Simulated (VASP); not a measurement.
# TePbS in VASP: a series of runs

The runs below take TePbS through single point, relaxation of cell and atoms, with PBE, r2SCAN.

Program: VASP 6.6.1. These are calculated values, not measurements. Logs are shortened: lines on timing, memory, paths and dates and some standing lists are left out, and cuts for length are marked.

### 1 The cell of the first run

The cell holds a slab with vacuum, 3 atoms: a = 3.736 Å, b = 3.736 Å, c = 30.841 Å, α = 90.00°, β = 90.00°, γ = 120.00°.

### 2 Single point, PBE

Input file INCAR:

```
  ALGO = Normal
  DIPOL = 0.5 0.5 0.292
  EDIFF = 1E-7
  ENCUT = 520
  GGA = PE
  IDIPOL = 3
  ISIF = 2
  ISMEAR = -1
  LASPH = True
  LCHARG = False
  LDIPOL = True
  LREAL = False
  LWAVE = False
  NBANDS = 20
  NELM = 80
  PREC = Accurate
  SIGMA = 0.02
```

Input file KPOINTS:

```
k-points
0
Gamma
  12 12 1
```

Input file POSCAR:

```
TePbS
1.0
    3.7355514736      0.0000000000      0.0000000000
   -1.8677757368      3.2350824733      0.0000000000
    0.0000000000      0.0000000000     30.8410622392
Pb S Te
1 1 1
Direct
    0.3333333333      0.6666666667      0.3050543960
    0.6666666667      0.3333333333      0.3563429254
    0.6666666667      0.3333333333      0.2140589061
```

Potentials or basis: VASP PAW PBE potentials, release 64 (Pb_d, S, Te).

On the command line:

```bash
> cat potpaw_PBE.64/Pb_d/POTCAR potpaw_PBE.64/S/POTCAR potpaw_PBE.64/Te/POTCAR > POTCAR
> mpirun -np 1 vasp_std > vasp.out
```

OUTCAR:

```text
EDIFF = 1E-7
   ENCUT = 520
   GGA = PE
   ISIF = 2
   ISMEAR = -1
   LASPH = True
   LREAL = False
   NELM = 80
   PREC = Accurate

 ion  position               nearest neighbor table
   1  0.333  0.667  0.305-   2 2.67   2 2.67   2 2.67   3 3.54   3 3.54   3 3.54
   2  0.667  0.333  0.356-   1 2.67   1 2.67   1 2.67
   3  0.667  0.333  0.214-   1 3.54   1 3.54   1 3.54

  LATTYP: Found a hexagonal cell.
 ALAT       =     3.7355514736
 C/A-ratio  =     8.2560934998

  Lattice vectors:

 A1 = (   3.7355514736,   0.0000000000,   0.0000000000)
 A2 = (  -1.8677757368,   3.2350824733,   0.0000000000)
 A3 = (   0.0000000000,   0.0000000000,  30.8410622392)

Analysis of symmetry for initial positions (statically):
=====================================================================
 Subroutine PRICEL returns:
 Original cell was already a primitive cell.

 Routine SETGRP: Setting up the symmetry group for a
 hexagonal supercell.

 Subroutine GETGRP returns: Found  6 space group operations
 (whereof  6 operations were pure point group operations)
 out of a pool of 24 trial point group operations.

The static configuration has the point symmetry C_3v.

Analysis of symmetry for dynamics (positions and initial velocities):
=====================================================================
 Subroutine PRICEL returns:
 Original cell was already a primitive cell.

 Routine SETGRP: Setting up the symmetry group for a
 hexagonal supercell.

 Subroutine GETGRP returns: Found  6 space group operations
 (whereof  6 operations were pure point group operations)
 out of a pool of 24 trial point group operations.

The dynamic configuration has the point symmetry C_3v.

 Subroutine INISYM returns: Found  6 space group operations
 (whereof  6 operations are pure point group operations),
 and found     1 'primitive' translations

----------------------------------------------------------------------------------------

                                     Primitive cell

  volume of cell :     372.7086

  direct lattice vectors                    reciprocal lattice vectors
     3.735551474  0.000000000  0.000000000     0.267698091  0.154555565  0.000000000
    -1.867775737  3.235082473  0.000000000     0.000000000  0.309111130  0.000000000
     0.000000000  0.000000000 30.841062239     0.000000000  0.000000000  0.032424305

  length of vectors
     3.735551474  3.735551474 30.841062239     0.309111130  0.309111130  0.032424305

  position of ions in fractional coordinates (direct lattice)
     0.333333333  0.666666667  0.305054396
     0.666666667  0.333333333  0.356342925
     0.666666667  0.333333333  0.214058906

  ion indices of the primitive-cell ions
   primitive index   ion index
                 1           1
                 2           2
                 3           3

----------------------------------------------------------------------------------------

 KPOINTS: k-points

Automatic generation of k-mesh.
 Grid dimensions read from file:
 generate k-points for:   12   12    1

 Generating k-lattice:

  Cartesian coordinates                     Fractional coordinates (reciprocal lattice)
     0.022308174  0.012879630  0.000000000     0.083333333  0.000000000  0.000000000
     0.000000000  0.025759261  0.000000000     0.000000000  0.083333333  0.000000000
     0.000000000  0.000000000  0.032424305     0.000000000  0.000000000  1.000000000

  Length of vectors
     0.025759261  0.025759261  0.032424305

  Shift w.r.t. Gamma in fractional coordinates (k-lattice)
     0.000000000  0.000000000  0.000000000

 Subroutine IBZKPT returns following result:
 ===========================================

 Found     19 irreducible k-points:

 Following reciprocal coordinates:
            Coordinates               Weight
  0.000000  0.000000  0.000000      1.000000
  0.083333 -0.000000  0.000000      6.000000
  0.166667 -0.000000  0.000000      6.000000
  0.250000 -0.000000  0.000000      6.000000
  0.333333 -0.000000  0.000000      6.000000
  0.416667 -0.000000  0.000000      6.000000
[... 11 lines left out ...]
  0.333333  0.250000  0.000000     12.000000
  0.333333  0.333333  0.000000      2.000000
   k-points           NKPTS =     19   k-points in BZ     NKDIM =     19   number of bands    NBANDS=     20
   number of dos      NEDOS =    301   number of ions     NIONS =      3
   total plane-waves  NPLWV = 188160
   dimension x,y,z NGX =    28 NGY =   28 NGZ =  240
   dimension x,y,z NGXF=    56 NGYF=   56 NGZF=  480
   ions per type =               1   1   1
   NGX,Y,Z   is equivalent  to a cutoff of  12.46, 12.46, 12.94 a.u.
   NGXF,Y,Z  is equivalent  to a cutoff of  24.92, 24.92, 25.87 a.u.
 SYSTEM =  unknown system
   PREC   = accura    normal or accurate (medium, high low for compatibility)
   ISTART =      0    job   : 0-new  1-cont  2-samecut
   ICHARG =      2    charge: 1-file 2-atom 10-const
   ISPIN  =      1    spin polarized calculation?
   LNONCOLLINEAR =      F non collinear calculations
   LSORBIT =      F    spin-orbit coupling
   LASPH  =      T    aspherical Exc in radial PAW
   ENCUT  =  520.0 eV  38.22 Ry    6.18 a.u.   6.95  6.95 57.34*2*pi/ulx,y,z
   NELM   =     80;   NELMIN=  2; NELMDL= -5     # of ELM steps
   EDIFF  = 0.1E-06   stopping-criterion for ELM
   LREAL  =      F    real-space projection
   EDIFFG = 0.1E-05   stopping-criterion for IOM
   NSW    =      0    number of steps for IOM
   IBRION =     -1    ionic relax: 0-MD 1-quasi-New 2-CG
   NFREE  =      0    steps in history (QN), initial steepest desc. (CG)
   ISIF   =      2    stress and relaxation
   ISYM   =      2    0-nonsym 1-usesym 2-fastsym
   POTIM  = 0.5000    time-step for ionic-motion
   TEBEG  =    0.0;   TEEND  =   0.0 temperature during run
   PSTRESS=    0.0 pullay stress
   NELECT =      26.0000    total number of electrons
   NUPDOWN=      -1.0000    fix difference up-down
   EMIN   =  10.00;   EMAX   =-10.00  energy-range for DOS
   EFERMI =   0.00;   METHOD = LEGACY
   ISMEAR =    -1;   SIGMA  =   0.02  broadening in eV -4-tet -1-fermi 0-gaus
   EFERMI_NEDOS =   21; number of points for ismear=-14 and -15
   IALGO  =     38    algorithm
   IMIX   =      4    mixing-type and parameters
     AMIX     =   0.40;   BMIX     =  1.00
     AMIX_MAG =   1.60;   BMIX_MAG =  1.00
  volume/ion in A,a.u.               =     124.24       838.39
  Fermi-wavevector in a.u.,A,eV,Ry     =   0.673922  1.273527  6.179365  0.454171
  Thomas-Fermi vector in A             =   1.750486
   LORBIT       =      0    0 simple, 1 ext, 2 COOP (PROOUT), +10 PAW based schemes
   GGA     = PE    functional components
   LHFCALC =     F    Hartree Fock is set to
   AEXX    =    0.0000 exact exchange contribution
   IVDW    =     0    specifies the selected vdW correction
   LEPSILON=     F    determine dielectric tensor
   LRPA    =     F    only Hartree local field effects (RPA)
 non-spin polarized calculation
  energy-cutoff  :      520.00
  volume of cell :      372.71
 maximum number of plane-waves:     10075
 NGX is ok and might be reduce to    28
   NGX = 13   NGY = 13   NGZ =115

 dipolmoment           0.000000      0.000000     -0.003811 electrons x Angstroem

 number of electron      25.9999999 magnetization

 dipolmoment           0.000000      0.000000      0.041674 electrons x Angstroem

 Free energy of the ion-electron system (eV)
  ---------------------------------------------------
  ext. energy  EPLUGINS =         0.00000000
  ---------------------------------------------------
  free energy    TOTEN  =       -10.45827608 eV

  energy without entropy =      -10.45053781  energy(sigma->0) =      -10.45440694

 E-fermi :  -3.2961     XC(G=0):  -2.6049

 val. band max:       -3.3059375773   @ k =   0.4167   0.0833   0.0000
 cond. band min:      -3.2722673584   @ k =   0.2500   0.1667   0.0000
 fundamental gap:      0.0336702189
 Fermi energy:        -3.2961390645

 k-point     1 :       0.0000    0.0000    0.0000
  band No.  band energies     occupation
      1     -19.6935      2.00000
      2     -19.6935      2.00000
      3     -19.6134      2.00000
      4     -19.5419      2.00000
      5     -19.5419      2.00000
      6     -16.4397      2.00000
[... 12 lines left out ...]
     19       2.4745      0.00000
     20       2.5104      0.00000

 k-point     2 :       0.0833   -0.0000    0.0000
  band No.  band energies     occupation
      1     -19.7008      2.00000
      2     -19.6838      2.00000
      3     -19.6064      2.00000
      4     -19.5519      2.00000
      5     -19.5432      2.00000
      6     -16.3596      2.00000
[... 12 lines left out ...]
     19       2.5813      0.00000
     20       2.6234      0.00000

 k-point     3 :       0.1667   -0.0000    0.0000
  band No.  band energies     occupation
      1     -19.7230      2.00000
      2     -19.6574      2.00000
      3     -19.5913      2.00000
      4     -19.5718      2.00000
      5     -19.5463      2.00000
      6     -16.1287      2.00000
[... 12 lines left out ...]
     19       2.8330      0.00000
     20       2.8922      0.00000

 k-point     4 :       0.2500   -0.0000    0.0000
  band No.  band energies     occupation
      1     -19.7570      2.00000
      2     -19.6229      2.00000
      3     -19.6101      2.00000
      4     -19.5537      2.00000
      5     -19.5484      2.00000
      6     -15.7766      2.00000
[... 12 lines left out ...]
     19       3.1021      0.00000
     20       3.3285      0.00000

 k-point     5 :       0.3333   -0.0000    0.0000
  band No.  band energies     occupation
      1     -19.7933      2.00000
      2     -19.6340      2.00000
      3     -19.5953      2.00000
      4     -19.5433      2.00000
      5     -19.5262      2.00000
      6     -15.3625      2.00000
[... 12 lines left out ...]
     19       3.0529      0.00000
     20       3.7696      0.00000

 k-point     6 :       0.4167   -0.0000    0.0000
  band No.  band energies     occupation
      1     -19.8205      2.00000
      2     -19.6498      2.00000
      3     -19.5854      2.00000
      4     -19.5289      2.00000
      5     -19.5061      2.00000
      6     -14.9972      2.00000
[... 12 lines left out ...]
     19       3.0177      0.00000
     20       4.1471      0.00000

 k-point     7 :       0.5000   -0.0000    0.0000
  band No.  band energies     occupation
      1     -19.8305      2.00000
      2     -19.6553      2.00000
      3     -19.5840      2.00000
      4     -19.5213      2.00000
      5     -19.4988      2.00000
      6     -14.8435      2.00000
[... 12 lines left out ...]
     19       3.0191      0.00000
     20       4.3993      0.00000
[... 162 lines left out ...]
 k-point    15 :       0.3333    0.1667    0.0000
  band No.  band energies     occupation
      1     -19.7999      2.00000
      2     -19.6334      2.00000
      3     -19.6045      2.00000
      4     -19.5522      2.00000
      5     -19.5021      2.00000
      6     -14.8699      2.00000
[... 12 lines left out ...]
     19       4.2375      0.00000
     20       4.4775      0.00000

 k-point    16 :       0.4167    0.1667    0.0000
  band No.  band energies     occupation
      1     -19.8068      2.00000
      2     -19.6360      2.00000
      3     -19.6041      2.00000
      4     -19.5433      2.00000
      5     -19.5013      2.00000
      6     -14.7333      2.00000
[... 12 lines left out ...]
     19       4.1873      0.00000
     20       4.7562      0.00000

 k-point    17 :       0.2500    0.2500    0.0000
  band No.  band energies     occupation
      1     -19.7876      2.00000
      2     -19.6209      2.00000
      3     -19.6137      2.00000
      4     -19.5681      2.00000
      5     -19.5025      2.00000
      6     -14.8785      2.00000
[... 12 lines left out ...]
     19       4.4606      0.00000
     20       4.9299      0.00000

 k-point    18 :       0.3333    0.2500    0.0000
  band No.  band energies     occupation
      1     -19.7910      2.00000
      2     -19.6201      2.00000
      3     -19.6119      2.00000
      4     -19.5662      2.00000
      5     -19.5034      2.00000
      6     -14.6686      2.00000
[... 12 lines left out ...]
     19       4.7616      0.00000
     20       5.0368      0.00000

 k-point    19 :       0.3333    0.3333    0.0000
  band No.  band energies     occupation
      1     -19.7862      2.00000
      2     -19.6246      2.00000
      3     -19.5901      2.00000
      4     -19.5861      2.00000
      5     -19.5056      2.00000
      6     -14.5917      2.00000
[... 12 lines left out ...]
     19       4.9332      0.00000
     20       5.2684      0.00000

------------------------ aborting loop because EDIFF is reached ----------------------------------------

 vacuum level on the upper side and lower side of the slab       (xc-potential included)         0.300        -0.314

  FORCE on cell =-STRESS in cart. coord.  units (eV):
  Direction    XX          YY          ZZ          XY          YZ          ZX
  --------------------------------------------------------------------------------------
  -------------------------------------------------------------------------------------
  Total       -0.0541225     -0.0541225     -0.0302270      0.0000000     -0.0000000      0.0000000
  in kB       -0.2326585     -0.2326585     -0.1299381      0.0000000     -0.0000000      0.0000000
  external PRESSURE =      -0.1984184 kB  Pullay stress =       0.0000000 kB

 VOLUME and BASIS-vectors are now :
 -----------------------------------------------------------------------------
  energy-cutoff  :      520.00
  volume of cell :      372.71
      direct lattice vectors                 reciprocal lattice vectors
     3.735551474  0.000000000  0.000000000     0.267698091  0.154555565  0.000000000
    -1.867775737  3.235082473  0.000000000     0.000000000  0.309111130  0.000000000
     0.000000000  0.000000000 30.841062239     0.000000000  0.000000000  0.032424305

 POSITION                                       TOTAL-FORCE (eV/Angst)
 -----------------------------------------------------------------------------------
     -0.00000      2.15672      9.40820         0.000000     -0.000000      0.009699
      1.86778      1.07836     10.98999         0.000000      0.000000     -0.007826
      1.86778      1.07836      6.60180        -0.000000     -0.000000     -0.001873
 -----------------------------------------------------------------------------------
    total drift:                               -0.000000      0.000000     -0.000270

  FREE ENERGIE OF THE ION-ELECTRON SYSTEM (eV)
  ---------------------------------------------------
  free  energy   TOTEN  =       -10.4582760771 eV

  energy  without entropy=      -10.4505378062  energy(sigma->0) =      -10.45440694

 vacuum level on the upper side and lower side of the slab         2.833         2.210
```

It took 2.5 min on 1 thread of Intel Xeon 6975P-C (Granite Rapids), shared host; peak memory 0.55 GiB.

Results:

```
Free energy            : -10.4583 eV
Largest force          : 0.010 eV/Å
Band gap on the k mesh : zero (band 13 reaches -1.64 eV, above the bottom of band 14 at -3.77 eV)
```

Forces in eV/Å, atoms in the order of the input:
```
Pb   0.000  0.000  0.010
S    0.000  0.000 -0.008
Te   0.000  0.000 -0.002
```

Levels at points of the mesh, in eV from the Fermi level:
```tsv
k point	band 9	band 10	band 11	band 12	band 13	band 14	band 15	band 16	band 17	band 18
(0.00, 0.00, 0.00)	-2.28	-0.59	-0.59	-0.10	1.66	1.66	3.41	5.21	5.41	5.41
(0.50, 0.00, 0.00)	-3.60	-3.34	-1.63	-1.31	-0.57	0.33	2.20	4.09	4.95	5.74
```

Caveat: spin-orbit coupling is left out, which moves the levels of the heavy elements.

(Continued in part 2 of 2.)
